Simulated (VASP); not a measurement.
# Mo (Im-3m) in VASP: notebook, part 2 of 2

VASP 6.6.1.

## Step 3: Single point, r2SCAN+rVV10 (14.13 Å³/atom)

This run uses another cell than the first one, of 14.13 Å³/atom.

The input, POSCAR:

```
Mo
1.0
   -1.5229805522      1.5229805522      1.5229805522
    1.5229805522     -1.5229805522      1.5229805522
    1.5229805522      1.5229805522     -1.5229805522
Mo
1
Direct
    0.0000000000      0.0000000000      0.0000000000
```

The input, INCAR.step1:

```
  PREC = Accurate
  ENCUT = 550
  ISMEAR = 0
  SIGMA = 0.1
  LREAL = F
  LASPH = T
  NELM = 120
  NBANDS = 13
  GGA = PE
  ALGO = Normal
  EDIFF = 1E-5
  LWAVE = T
  LCHARG = F
  GGA_COMPAT = F
```

The input, INCAR.step2:

```
  PREC = Accurate
  ENCUT = 550
  EDIFF = 1E-6
  ISMEAR = 0
  SIGMA = 0.1
  LREAL = F
  LASPH = T
  NELM = 120
  ALGO = Normal
  ISIF = 2
  LWAVE = F
  LCHARG = F
  METAGGA = R2SCAN
  LMIXTAU = T
  LUSE_VDW = T
  IVDW_NL = 2
  BPARAM = 11.95
  CPARAM = 0.0093
  NBANDS = 13
  ISTART = 1
  GGA_COMPAT = F
```

The input, KPOINTS:

```
Automatic mesh
0
Gamma
  18 18 18
```

Potentials or basis: VASP PAW PBE potentials, release 64 (Mo_sv).

Run with:

```
cat potpaw_PBE.64/Mo_sv/POTCAR > POTCAR
cp INCAR.step1 INCAR
mpirun -np 1 vasp_std > vasp.out
cp INCAR.step2 INCAR
mpirun -np 1 vasp_std > vasp.out
```

OUTCAR:

```text
PREC = Accurate
   ENCUT = 550
   EDIFF = 1E-6
   ISMEAR = 0
   LREAL = F
   LASPH = T
   NELM = 120
   ISIF = 2
   METAGGA = R2SCAN
   IVDW_NL = 2
   BPARAM = 11.95
   ISTART = 1

 ion  position               nearest neighbor table
   1  0.000  0.000  0.000-

  LATTYP: Found a body centered cubic cell.
 ALAT       =     3.0459611044

  Lattice vectors:
[... 563 lines left out ...]
      8      16.2020      0.00000
      9      17.6186      0.00000
     10      20.6856      0.00000
     11      27.7385      0.00000
     12      28.4181      0.00000
     13      33.6017      0.00000

 [... further k-points ...]

------------------------ aborting loop because EDIFF is reached ----------------------------------------

  FORCE on cell =-STRESS in cart. coord.  units (eV):
  Direction    XX          YY          ZZ          XY          YZ          ZX
  --------------------------------------------------------------------------------------
  -------------------------------------------------------------------------------------
  Total        3.0003986      3.0003986      3.0003986     -0.0000000      0.0000000      0.0000000
  in kB      340.2095294    340.2095294    340.2095294     -0.0000000      0.0000000      0.0000000
  external PRESSURE =     340.2095294 kB  Pullay stress =       0.0000000 kB

 VOLUME and BASIS-vectors are now :
 -----------------------------------------------------------------------------
  energy-cutoff  :      550.00
  volume of cell :       14.13
      direct lattice vectors                 reciprocal lattice vectors
    -1.522980552  1.522980552  1.522980552     0.000000000  0.328303601  0.328303601
     1.522980552 -1.522980552  1.522980552     0.328303601  0.000000000  0.328303601
     1.522980552  1.522980552 -1.522980552     0.328303601  0.328303601  0.000000000

 POSITION                                       TOTAL-FORCE (eV/Angst)
 -----------------------------------------------------------------------------------
      0.00000      0.00000      0.00000         0.000000     -0.000000      0.000000
 -----------------------------------------------------------------------------------
    total drift:                                0.000000     -0.000000      0.000000

  FREE ENERGIE OF THE ION-ELECTRON SYSTEM (eV)
  ---------------------------------------------------
  free  energy   TOTEN  =       -25.7098808797 eV

  energy  without entropy=      -25.7084055241  energy(sigma->0) =      -25.70914320
```

OUTCAR.step1:

```text
PREC = Accurate
   ENCUT = 550
   ISMEAR = 0
   LREAL = F
   LASPH = T
[... 599 lines left out ...]

 POSITION                                       TOTAL-FORCE (eV/Angst)
 -----------------------------------------------------------------------------------
      0.00000      0.00000      0.00000        -0.000000     -0.000000      0.000000
 -----------------------------------------------------------------------------------
    total drift:                                0.000000     -0.000000      0.000000

  FREE ENERGIE OF THE ION-ELECTRON SYSTEM (eV)
  ---------------------------------------------------
  free  energy   TOTEN  =       -10.7564087818 eV

  energy  without entropy=      -10.7545271229  energy(sigma->0) =      -10.75546795
```

OSZICAR.step1:

```text
N       E                     dE             d eps       ncg     rms          rms(c)
DAV:   1     0.962961032703E+02    0.96296E+02   -0.83213E+03  5086   0.116E+03
DAV:   2    -0.101166414450E+02   -0.10641E+03   -0.10246E+03  5810   0.323E+02
DAV:   3    -0.113173760272E+02   -0.12007E+01   -0.11968E+01  5635   0.340E+01
DAV:   4    -0.113200061707E+02   -0.26301E-02   -0.26301E-02  5720   0.192E+00
DAV:   5    -0.113200219512E+02   -0.15780E-04   -0.15779E-04  5785   0.132E-01    0.186E+01
DAV:   6    -0.108408945876E+02    0.47913E+00   -0.55340E-01  5195   0.942E+00    0.619E+00
DAV:   7    -0.107600655119E+02    0.80829E-01   -0.14704E-01  5605   0.468E+00    0.771E-01
DAV:   8    -0.107563501712E+02    0.37153E-02   -0.38353E-03  5270   0.789E-01    0.167E-01
DAV:   9    -0.107564025612E+02   -0.52390E-04   -0.57071E-05  5985   0.920E-02    0.926E-02
DAV:  10    -0.107564087818E+02   -0.62206E-05   -0.13038E-05  3797   0.460E-02
   1 F= -.10756409E+02 E0= -.10755468E+02  d E =-.188166E-02
```

Run time: 3.1 min. Hardware: 1 thread of Intel Xeon 8481C, shared host; peak memory 0.2 GiB.

Results:

* Free energy: -25.7099 eV
* Pressure: 34.0 GPa
* Band gap on the k mesh: zero (bands 7 and 8 overlap by 6.41 eV)

Caveat: the cell stands under pressure; the PAW data sets were made with another functional, which shifts forces and pressure a little.

## Step 4: Single point, r2SCAN+rVV10 (14.60 Å³/atom)

This run uses another cell than the first one, of 14.60 Å³/atom.

The input, POSCAR:

```
Mo
1.0
   -1.5395359857      1.5395359857      1.5395359857
    1.5395359857     -1.5395359857      1.5395359857
    1.5395359857      1.5395359857     -1.5395359857
Mo
1
Direct
    0.0000000000      0.0000000000      0.0000000000
```

The input, INCAR.step1:

```
PREC     = Accurate       # precision mode
ENCUT    = 550            # plane-wave cutoff, eV
ISMEAR   = 0              # smearing method
SIGMA    = 0.1            # smearing width, eV
LREAL    = F              # projectors in reciprocal space
LASPH    = T              # aspherical terms in the spheres
NELM     = 120            # most SCF steps
NBANDS   = 13             # bands
GGA      = PE             # functional
ALGO     = Normal         # electronic algorithm
EDIFF    = 1E-5           # SCF threshold, eV
LWAVE    = T              # write WAVECAR
LCHARG   = F              # write CHGCAR
GGA_COMPAT= F
```

The input, INCAR.step2:

```
PREC     = Accurate       # precision mode
ENCUT    = 550            # plane-wave cutoff, eV
EDIFF    = 1E-6           # SCF threshold, eV
ISMEAR   = 0              # smearing method
SIGMA    = 0.1            # smearing width, eV
LREAL    = F              # projectors in reciprocal space
LASPH    = T              # aspherical terms in the spheres
NELM     = 120            # most SCF steps
ALGO     = Normal         # electronic algorithm
ISIF     = 2              # what is computed and relaxed
LWAVE    = F              # write WAVECAR
LCHARG   = T              # write CHGCAR
METAGGA  = R2SCAN         # meta-GGA
LMIXTAU  = T            
LUSE_VDW = T            
IVDW_NL  = 2            
BPARAM   = 11.95        
CPARAM   = 0.0093       
LELF     = T              # ELF
LVHAR    = T            
NBANDS   = 13             # bands
ISTART   = 1            
GGA_COMPAT= F
```

The input, KPOINTS:

```
regular mesh
0
Gamma
  18 18 18
```

Run with:

```
cat potpaw_PBE.64/Mo_sv/POTCAR > POTCAR
cp INCAR.step1 INCAR
mpirun -np 1 vasp_std > vasp.out
cp INCAR.step2 INCAR
mpirun -np 1 vasp_std > vasp.out
```

Run time: 2.1 min. Hardware: 1 thread of AMD EPYC (Zen 3), shared host; peak memory 0.18 GiB.

The run converged. Its results:

```yaml
Free_energy: -25.7900 eV
Pressure: 21.3 GPa
Band_gap_on_the_k_mesh: zero (bands 7 and 8 overlap by 6.13 eV)
```

Levels at points of the mesh, in eV from the Fermi level:
```csv
k point,band 3,band 4,band 5,band 6,band 7,band 8,band 9,band 10,band 11,band 12
"(0.00, 0.00, 0.00)",-35.55,-35.55,-7.91,-1.59,-1.59,-1.59,2.00,2.00,15.54,15.54
"(0.50, 0.00, 0.00)",-36.13,-35.57,-6.08,-3.97,1.85,2.03,2.79,5.43,12.59,13.36
"(0.50, 0.50, 0.50)",-36.82,-36.82,-6.28,-6.28,4.54,4.54,4.54,10.02,10.02,10.02
```

Caveat: the cell stands under pressure; the PAW data sets were made with another functional, which shifts forces and pressure a little.

## Step 5: The runs side by side

```tsv
cell	gap on the mesh (eV)	pressure (GPa)
a = 2.776 Å, angles 109.5°, 1 atom	none	-13.1
a = 2.638 Å, angles 109.5°, 1 atom	none	34.0
a = 2.667 Å, angles 109.5°, 1 atom	none	21.3
```

Alike in all rows: task single point; level r2SCAN+rVV10; potentials or basis VASP PAW PBE potentials, release 64 (Mo_sv); no spin polarisation; k mesh 18 × 18 × 18; cutoff (eV) 550; smearing gaussian 0.1 eV.

Caveats: the PAW data sets were made with another functional, which shifts forces and pressure a little; the cell stands under pressure (at least some runs); the cell stands under tension (at least some runs).

Total energies depend on the potentials used, so only differences within one code and one set of settings carry meaning.
